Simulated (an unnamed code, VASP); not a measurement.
## Two plane-wave programs on SbPt

File INCAR:

```
SYSTEM = SbPt
ALGO = Normal ; EDIFF = 1E-6
ENCUT = 500 ; GGA = PE
GGA_COMPAT = .FALSE. ; ISIF = 2
ISMEAR = 0 ; LASPH = .TRUE.
LCHARG = .FALSE. ; LREAL = .FALSE.
LWAVE = .FALSE. ; NBANDS = 14
NELM = 120 ; PREC = Accurate
SIGMA = 0.05
```

File KPOINTS:

```
k-points
0
G
  12 12 12
  0 0 0
```

POSCAR

```
SbPt
1.0
    0.0000000000      2.7228305933      2.7228305933
    2.7228305933      0.0000000000      2.7228305933
    2.7228305933      2.7228305933      0.0000000000
Pt Sb
1 1
Direct
    0.5000000000      0.5000000000      0.5000000000
    0.0000000000      0.0000000000      0.0000000000
```

Input for the unnamed code:

```yaml
crystal:
  lattice:
    - [0.0, 2.7228305933, 2.7228305933]
    - [2.7228305933, 0.0, 2.7228305933]
    - [2.7228305933, 2.7228305933, 0.0]
  atoms:
    - { symbol: Pt, position: [0.5, 0.5, 0.5] }
    - { symbol: Sb, position: [0.0, 0.0, 0.0] }
basis:
  ecutwfc: 420
  ecutrho_ratio: 4
kpoints:
  mp_grid: { grid: [12, 12, 12] }
hamiltonian:
  xc: pbe
scf:
  occupations: { method: gaussian, width: 0.05 }
output:
  forces: true
  stress: true
  eigenvalues: true
```

Alike in both runs: task single point; functional PBE; k mesh 12 × 12 × 12; occupations gaussian, width 0.05 eV; no spin polarisation.

```csv
,VASP,unnamed code
version,VASP 6.6.1,unnamed code
potentials or method,"VASP PAW PBE potentials, release 64 (Pt, Sb)","scalar-relativistic, plane waves, PAW"
plane-wave cutoff (eV),500,420
valence electrons in the cell,15,33
```

```tsv
	VASP	unnamed code	unnamed code less VASP
gap on the k mesh at the Fermi level (eV)	none	none	-
pressure (GPa)	7.4	7.8	+0.39
```

A gap of «none» marks a metal or a gap that the smearing closes. The functional is the same, so the differences come from potentials, cutoffs and numerics. VASP's potentials hold 15 valence electrons a cell and the unnamed code's 33, so a difference there can come from the potentials and not from the codes.

Neither program's run includes spin-orbit coupling.

Run times:

|  | unnamed code | VASP |
| --- | --- | --- |
| wall time | 1.4 s | not given |
| run on | 2 threads | 1 core |
| processor | Arm Neoverse V2 | Intel Xeon 8259CL |
| launch command | `dft run input.yaml --threads 2 --pin off --max-ram 2662MiB --backend cpu --events-out ev --progress --plain --runs-dir out` | `mpirun -np 1 vasp_std > vasp.out` |

Each time is that of a single run on a host shared with other jobs, which can slow it. A run may also have computed things that aren't shown. The unnamed code was a development build.
